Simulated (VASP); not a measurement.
Crystal: C.

```
C
1.0
    -1.18409    1.18409    1.18409
     1.18409   -1.18409    1.18409
     1.18409    1.18409   -1.18409
C
1
Direct
  0.00000 0.00000 0.00000
```

Program: VASP 6.6.1. Alike in all runs: task single point; no spin polarisation; cell as given; k mesh 16 × 16 × 16; smearing fermi-dirac 0.03 eV.

Task: Order these runs on this cell by their pressure, lowest first.
A. level r2SCAN; potentials or basis VASP PAW PBE potentials, release 64 (C); cutoff (eV) 660
B. level PBEsol; potentials or basis VASP PAW PBE potentials, release 64 (C); cutoff (eV) 600
C. level PBE; potentials or basis VASP PAW PBE potentials, release 64 (C); cutoff (eV) 600
D. level LDA; potentials or basis VASP PAW LDA potentials, release 64 (C); cutoff (eV) 600

Result: D (-11.2 GPa), B (-7.5 GPa), C (-0.1 GPa), A (3.1 GPa).

Caveats: the cell stands under tension (at least some runs); the PAW data sets were made with another functional, which shifts forces and pressure a little (at least some runs); the cell stands under pressure (at least some runs).

Wall time of the runs: PBEsol single point, 2.2 s; LDA single point, 3.3 s; PBE single point, 4 s; r2SCAN single point, 26 s. They ran on one MPI rank of Intel Xeon 8481C. Launch command: `mpirun -np 1 vasp_std > vasp.out`. This isn't a like-for-like benchmark. The hosts were shared, so the times are rough.
